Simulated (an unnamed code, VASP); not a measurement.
## One calculation of MgSi, two programs

File INCAR:

```
SYSTEM = MgSi
ALGO     = Normal         ! electronic algorithm
EDIFF    = 1E-7           ! SCF threshold, eV
EDIFFG   = -0.04          ! ionic threshold
ENCUT    = 600            ! plane-wave cutoff, eV
GGA      = PE             ! functional
IBRION   = 2              ! ionic algorithm
ISIF     = 3              ! what is computed and relaxed
ISMEAR   = 0              ! smearing method
LASPH    = .True.         ! aspherical terms in the spheres
LCHARG   = .False.        ! write CHGCAR
LREAL    = .False.        ! projectors in reciprocal space
LWAVE    = .False.        ! write WAVECAR
NELM     = 60             ! most SCF steps
NSW      = 90             ! ionic steps
PREC     = Accurate       ! precision mode
SIGMA    = 0.1            ! smearing width, eV
```

KPOINTS

```
k-points
0
Gamma
  6 6 6
  0 0 0
```

File POSCAR:

```
MgSi
1.0
    0.0000000000      2.6841977342      2.6841977342
    2.6841977342      0.0000000000      2.6841977342
    2.6841977342      2.6841977342      0.0000000000
Mg Si
1 1
Direct
    0.0000000000      0.0000000000      0.0000000000
    0.5000000000      0.5000000000      0.5000000000
```

Input for the unnamed code:

```yaml
crystal:
  lattice:
    - [0.0, 2.6841977342, 2.6841977342]
    - [2.6841977342, 0.0, 2.6841977342]
    - [2.6841977342, 2.6841977342, 0.0]
  atoms:
    - { symbol: Mg, position: [0.0, 0.0, 0.0] }
    - { symbol: Si, position: [0.5, 0.5, 0.5] }
basis:
  ecutwfc: 420
kpoints:
  mp_grid: { grid: [6, 6, 6] }
hamiltonian:
  xc: pbe
scf:
  occupations: { method: gaussian, width: 0.1 }
  lower_state_search: "off"
output:
  forces: true
  stress: true
  eigenvalues: true
relax:
  adjacent_minimum: "off"
  f_tol: 0.04
  max_steps: 70
  cell: { stress_tol: 0.4 }
```

Alike in both runs: task relaxation of cell and atoms; functional PBE; k mesh 6 × 6 × 6; occupations gaussian, width 0.1 eV; no spin polarisation.

|  | VASP | unnamed code |
| --- | --- | --- |
| version | VASP 6.6.1 | unnamed code |
| potentials or method | VASP PAW PBE potentials, release 64 (Mg, Si), cutoff 600 eV | scalar-relativistic, plane waves, PAW |
| valence electrons in the cell | 6 | 14 |

```csv
,VASP,unnamed code,unnamed code less VASP
"gap on the k mesh at the Fermi level, each at its own relaxed structure (eV)",none,none,-
relaxed volume (Å³/atom),20.87,20.76,-0.116
relaxed cell length with the largest relative difference (Å),3.894,3.887,-0.0072
```

A gap of «none» marks a metal or a gap that the smearing closes. VASP's potentials hold 6 valence electrons a cell and the unnamed code's 14, so a difference there can come from the potentials and not from the codes.

Cost of the runs:

|  | unnamed code | VASP |
| --- | --- | --- |
| wall time | 2.1 s | not given |
| run on | 1 thread | 1 core |
| processor | Arm Neoverse V1 | Intel Xeon 6975P-C |
| launch command | `dft run input.yaml --threads 1 --pin off --max-ram 2560MiB --backend cpu --events-out ev --progress --plain --runs-dir out` | `mpirun -np 1 vasp_std > vasp.out` |

Each run was timed once on a shared host, so it is rough. The unnamed code's time covers its whole relaxation, of 3 steps. The unnamed code was a development build. These times show the scale of the cost.
